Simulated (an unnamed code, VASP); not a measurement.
**GaAs: VASP and the unnamed code over several settings**

```
Ga As
1.0
     3.60640    0.00000    0.00000
    -1.80320    3.12324    0.00000
     0.00000    0.00000    3.57319
Ga As
1 1
Direct
  0.33333 0.66667 0.50000
  0.00000 0.00000 0.00000
```

Single points on this cell with VASP 6.6.1 and the unnamed code. Each row is one pair of runs. Alike in all rows: spin: off; k mesh: 5 × 5 × 4; smearing: fermi-dirac, width 0.05 eV.

| level | VASP's potentials, cutoff | unnamed code's potentials, cutoff | gap on the k mesh at the Fermi level (eV), VASP | gap on the k mesh at the Fermi level (eV), the unnamed code |
| --- | --- | --- | --- | --- |
| r2SCANh | VASP PAW PBE potentials, release 64 (Ga_d, As), 520 eV | unnamed-code PAW, 500 eV | none | none |
| r2SCAN50 | VASP PAW PBE potentials, release 64 (Ga_d, As), 520 eV | unnamed-code PAW, 500 eV | none | none |
| PBEsol-based global hybrid | VASP PAW PBE potentials, release 64 (Ga_d, As_d), 400 eV | unnamed-code PAW, 420 eV | none | none |

VASP's potentials hold 18 valence electrons a cell and the unnamed code's 28 in some rows, so a difference there can come from the potentials and not from the codes.

A gap of «none» marks a metal or a gap that the smearing closes.

The k mesh is coarse, so the values compare programs but aren't converged.

The hosts were shared, and the unnamed code was a development build.
